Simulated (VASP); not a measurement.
# PaS: single point with PBE+U

PaS:

```xyz
16
Lattice="0.0000 6.2628 6.2628 6.2628 0.0000 6.2628 6.2628 6.2628 0.0000" Properties=species:S:1:pos:R:3 pbc="T T T"
Pa    0.0000    0.0000    0.0000
Pa    3.1314    3.1314    0.0000
Pa    3.1314    0.0000    3.1314
Pa    6.2628    3.1314    3.1314
Pa    0.0000    3.1314    3.1314
Pa    3.1314    6.2628    3.1314
Pa    3.1314    3.1314    6.2628
Pa    6.2628    6.2628    6.2628
S     1.5657    1.5657    1.5657
S     4.6971    4.6971    1.5657
S     4.6971    1.5657    4.6971
S     7.8285    4.6971    4.6971
S     1.5657    4.6971    4.6971
S     4.6971    7.8285    4.6971
S     4.6971    4.6971    7.8285
S     7.8285    7.8285    7.8285
```

```json
{"Program": "VASP 6.6.1", "Task": "single point", "Functional": "PBE", "Potentials or basis": "VASP PAW PBE potentials, release 64 (Pa, S)", "Cutoff": "520 eV", "k mesh": "3 × 3 × 3", "Occupations": "gaussian, width 0.05 eV", "Spin": "collinear spin", "Starting moments": "[0.47, 0.47, 0.47, 0.47, 0.47, 0.47, 0.47, 0.47, 0.0, 0.0, 0.0, 0.0, 0.0, 0.0, 0.0, 0.0] μB", "Hubbard terms": "Pa f U = 3.0 eV"}
```

The pressure is -1.7 GPa and the net moment is 7.71 μB per cell. The site moments are Pa +0.96; S -0.04 μB and the valence electrons inside the program's atomic spheres are Pa 10.44; S 3.77.

Levels at points of the mesh, in eV from the Fermi level:
Spin up:
```
           k point  band 75  band 76  band 77  band 78  band 79  band 80  band 81  band 82
(0.00, 0.00, 0.00)    -0.82     0.03     0.03     0.03     0.03     0.38     0.38     0.38
```
Spin down:
```csv
k point,band 67,band 68,band 69,band 70,band 71,band 72,band 73,band 74,band 75,band 76
"(0.00, 0.00, 0.00)",-0.76,-0.76,0.09,0.09,0.09,0.09,0.13,0.13,0.13,0.49
```

Eigenvalues of the final occupation matrices:
```
    site  spin  trace                         eigenvalues
site 1 f     1   1.06  0.03 0.03 0.03 0.04 0.04 0.04 0.86
site 1 f     2   0.20  0.02 0.02 0.02 0.02 0.02 0.02 0.08
site 2 f     1   1.06  0.03 0.03 0.03 0.04 0.04 0.04 0.86
site 2 f     2   0.20  0.02 0.02 0.02 0.02 0.02 0.02 0.08
site 3 f     1   1.06  0.03 0.03 0.03 0.04 0.04 0.04 0.86
site 3 f     2   0.20  0.02 0.02 0.02 0.02 0.02 0.02 0.08
site 4 f     1   1.06  0.03 0.03 0.03 0.04 0.04 0.04 0.86
site 4 f     2   0.20  0.02 0.02 0.02 0.02 0.02 0.02 0.08
site 5 f     1   1.06  0.03 0.03 0.03 0.04 0.04 0.04 0.86
site 5 f     2   0.20  0.02 0.02 0.02 0.02 0.02 0.02 0.08
site 6 f     1   1.06  0.03 0.03 0.03 0.04 0.04 0.04 0.86
site 6 f     2   0.20  0.02 0.02 0.02 0.02 0.02 0.02 0.08
```

Run time: 23 min on 1 thread of Intel(R) Xeon(R) Platinum 8559C (Emerald Rapids) (shared host), peak memory 1.1 GiB.

Caveat: spin-orbit coupling is left out, which moves the levels of the heavy elements.
